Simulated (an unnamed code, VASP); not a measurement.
AlNi3: VASP beside the unnamed code

```
Ni Al
1.0
     3.47544    0.00000    0.00000
     0.00000    3.47544    0.00000
     0.00000    0.00000    3.47544
Ni Al
3 1
Direct
  0.50000 0.50000 0.00000
  0.50000 0.00000 0.50000
  0.00000 0.50000 0.50000
  0.00000 0.00000 0.00000
```

Alike in both runs: task single point; functional r2SCAN; k mesh 8 × 8 × 8; occupations fermi-dirac, width 0.05 eV; collinear spin.

|  | VASP | unnamed code |
| --- | --- | --- |
| version | VASP 6.6.1 | unnamed code |
| potentials or method | VASP PAW PBE potentials, release 64 (Ni, Al) | unnamed-code PAW |
| plane-wave cutoff (eV) | 520 | 500 |
| valence electrons in the cell | 33 | 57 |

```csv
,VASP,unnamed code,unnamed code less VASP
gap on the k mesh at the Fermi level (eV),none,none,-
pressure (GPa),9.7,9.7,-0.05
net moment per atom (μB),0.21,0.21,+0.004
size of the moment on the site where the two differ most (μB),0.31,0.34,+0.034
```

VASP's potentials were made for PBE, not for r2SCAN. Site moments also hang on the region over which each program counts them. A gap of «none» marks a metal or a gap that the smearing closes. VASP's potentials hold 33 valence electrons a cell and the unnamed code's 57, so a difference there can come from the potentials and not from the codes.

Noted on the unnamed code's run: the magnetic or orbital state may not be the lowest.

Time and hardware:

- unnamed code: 19 s of wall time on 2 threads of an AMD EPYC 7R43 (Zen 3), started by `dft run input.yaml --threads 2 --pin off --max-ram 5632MiB --backend cpu --events-out ev --progress --plain --runs-dir out`.

Each run was timed once on a host shared with other jobs, which can slow it. A run may also have computed things that aren't shown. The unnamed code was a development build. These times show the scale of the cost.
